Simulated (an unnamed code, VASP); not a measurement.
# PbS in VASP and in the unnamed code

POSCAR

```
PbS
1.0
    2.1126617058      1.2197458045      3.4519162518
   -2.1126617058      1.2197458045      3.4519162518
    0.0000000000     -2.4394916091      3.4519162518
Pb S
1 1
Direct
    0.9805657800      0.9805657800      0.9805657800
    0.4750355500      0.4750355500      0.4750355500
```

Contents of INCAR.step1:

```
ALGO = Normal
EDIFF = 1E-5
ENCUT = 520
GGA = PE
ISIF = 2
ISMEAR = -1
LASPH = T
LCHARG = F
LREAL = F
LWAVE = T
NBANDS = 17
NELM = 80
PREC = Accurate
SIGMA = 0.05
```

INCAR.step2

```
AEXX = 0.25
ALGO = Normal
EDIFF = 1E-6
ENCUT = 520
GGA = PE
ISIF = 2
ISMEAR = -1
ISTART = 1
LASPH = T
LCHARG = F
LHFCALC = T
LREAL = F
LWAVE = F
NBANDS = 17
NELM = 80
PREC = Accurate
PRECFOCK = Normal
SIGMA = 0.05
```

The input KPOINTS:

```
k-points
0
Gamma
  4 4 4
```

input.yaml

```yaml
crystal:
  lattice:
    - [2.1126617058, 1.2197458045, 3.4519162518]
    - [-2.1126617058, 1.2197458045, 3.4519162518]
    - [0.0, -2.4394916091, 3.4519162518]
  atoms:
    - { symbol: Pb, position: [0.98056578, 0.98056578, 0.98056578] }
    - { symbol: S, position: [0.47503555, 0.47503555, 0.47503555] }
hamiltonian:
  xc: pbe0
  pseudopotentials: { kind: paw }
kpoints:
  mp_grid: { grid: [4, 4, 4] }
  band_path:
    path:
      - [[0.0, 0.0, 0.0], [0.5, 0.0, 0.0], [0.5, 0.2499056766, -0.2499056766]]
      - [[0.7500943234, 0.5, 0.2499056766], [0.5, 0.5, 0.5], [0.0, 0.0, 0.0], [0.3749528383, 0.0, -0.3749528383]]
      - [[0.6250471617, 0.3749528383, 0.0], [0.5, 0.5, 0.0], [0.6250471617, 0.6250471617, 0.2499056766], [0.5, 0.5, 0.5]]
      - [[0.5, 0.0, 0.0], [0.7500943234, 0.3749528383, 0.3749528383]]
    npoints: 4
scf:
  occupations: { method: fermi_dirac, width: 0.05 }
  n_extra_bands: 6
output:
  forces: true
  stress: true
  eigenvalues: true
  fatbands: false
```

Alike in both runs: functional PBE0; k mesh 4 × 4 × 4; occupations fermi-dirac, width 0.05 eV; no spin polarisation.

|  | VASP | unnamed code |
| --- | --- | --- |
| version | VASP 6.6.1 | unnamed code |
| potentials or method | VASP PAW PBE potentials, release 64 (Pb_d, S) | unnamed-code PAW |
| plane-wave cutoff (eV) | 520 | 420 |
| valence electrons in the cell | 20 | 20 |
| task | single point | band structure |

|  | VASP | unnamed code | unnamed code less VASP |
| --- | --- | --- | --- |
| gap on the k mesh at the Fermi level (eV) | 1.58 | 1.51 | -0.067 |
| least direct gap on the mesh (eV) | 1.58 | 1.51 | -0.067 |
| pressure (GPa) | -0.3 | -0.1 | +0.26 |
| rms of the force components (eV/Å) | 0.015 | 0.016 | +0.0009 |

Atom by atom the forces differ by 0.001 eV/Å (rms over components).

The k mesh is coarse, so the values compare programs but aren't converged. Neither program's run includes spin-orbit coupling.

Time and hardware:

- unnamed code: 8.0 min of wall time on 2 threads of an Intel Xeon at 2.5 GHz (Skylake/Cascade Lake), started by `dft run input.yaml --threads 2 --pin off --max-ram 5632MiB --backend cpu --events-out ev --progress --plain --runs-dir out`.

Each time is that of a single run on a host shared with other jobs, which can slow it. A time includes anything else that the run computed. The unnamed code was a development build. These times show the scale of the cost.
